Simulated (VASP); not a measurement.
Wanted: the native input for a VASP 6.6.1 run.

- Task: single point
- Functional: r2SCAN
- Potentials or basis: VASP PAW PBE potentials, release 64 (Rb_sv, Hg, F)
- Cutoff: 580 eV
- k mesh: 4 × 4 × 4, shifted
- Occupations: fermi-dirac, width 0.0152 eV
- Spin: no spin polarisation
- Dipole correction: no
- Further INCAR settings: ALGO = Normal; EDIFF = 1e-06; NBANDS = 26

RbHgF2:

```xyz
4
Lattice="4.3836 -0.0798 -0.0252 -0.0798 4.6114 -0.1597 -0.0252 -0.1597 4.3980" Properties=species:S:1:pos:R:3 pbc="T T T"
Rb   -0.0904    4.4015    4.1832
Hg    2.1181    2.0986    2.0669
F     2.1231   -0.1020    2.0849
F     2.0990    2.1379    4.2424
```

The input as run:

POSCAR

```
RbHgF2
1.0
    4.3835640000     -0.0797720000     -0.0252160000
   -0.0797720000      4.6113720000     -0.1597140000
   -0.0252160000     -0.1597140000      4.3979670000
Rb Hg F
1 1 2
Direct
    0.0030380000      0.9887360000      0.9871010000
    0.4947690000      0.4806340000      0.4902570000
    0.4871250000      0.0028350000      0.4769600000
    0.4937270000      0.5063080000      0.9858550000
```

INCAR.step1

```
SYSTEM = RbHgF2
PREC = Accurate ; ENCUT = 580
ISMEAR = -1 ; SIGMA = 0.0152
LREAL = .FALSE. ; LASPH = .TRUE.
NELM = 120 ; NBANDS = 26
GGA = PE ; ALGO = Normal
EDIFF = 1E-5 ; LWAVE = .TRUE.
LCHARG = .FALSE. ; GGA_COMPAT = .FALSE.
```

INCAR.step2

```
SYSTEM = RbHgF2
PREC = Accurate ; ENCUT = 580
EDIFF = 1E-6 ; ISMEAR = -1
SIGMA = 0.0152 ; LREAL = .FALSE.
LASPH = .TRUE. ; NELM = 120
ALGO = Normal ; ISIF = 2
LWAVE = .FALSE. ; LCHARG = .FALSE.
METAGGA = R2SCAN ; LMIXTAU = .TRUE.
NBANDS = 26 ; ISTART = 1
GGA_COMPAT = .FALSE.
```

KPOINTS

```
Automatic mesh
0
Gamma
  4 4 4
  0.5 0 0.5
```

Potentials or basis: VASP PAW PBE potentials, release 64 (Rb_sv, Hg, F).

Launch:

```bash
$ cat potpaw_PBE.64/Rb_sv/POTCAR potpaw_PBE.64/Hg/POTCAR potpaw_PBE.64/F/POTCAR > POTCAR
$ cp INCAR.step1 INCAR
$ mpirun -np 1 vasp_std > vasp.out
$ cp INCAR.step2 INCAR
$ mpirun -np 1 vasp_std > vasp.out
```

Results of the run:

```json
{
  "Pressure": "5.7 GPa",
  "Largest force": "1.029 eV/Å",
  "Band gap on the k mesh": "zero (an odd number of electrons rules out a gap without spin polarisation)"
}
```

Caveat: the stress differs along the axes, from -4 to 11 GPa; the PAW data sets were made with another functional, which shifts forces and pressure a little; spin-orbit coupling is left out, which moves the levels of the heavy elements; an odd number of electrons without spin polarisation forces a metal; a magnetic or distorted state may lie lower.

Run time: 3.3 min on 1 thread of Intel(R) Xeon(R) Processor (Emerald Rapids), on a shared host, peak memory 0.27 GiB.
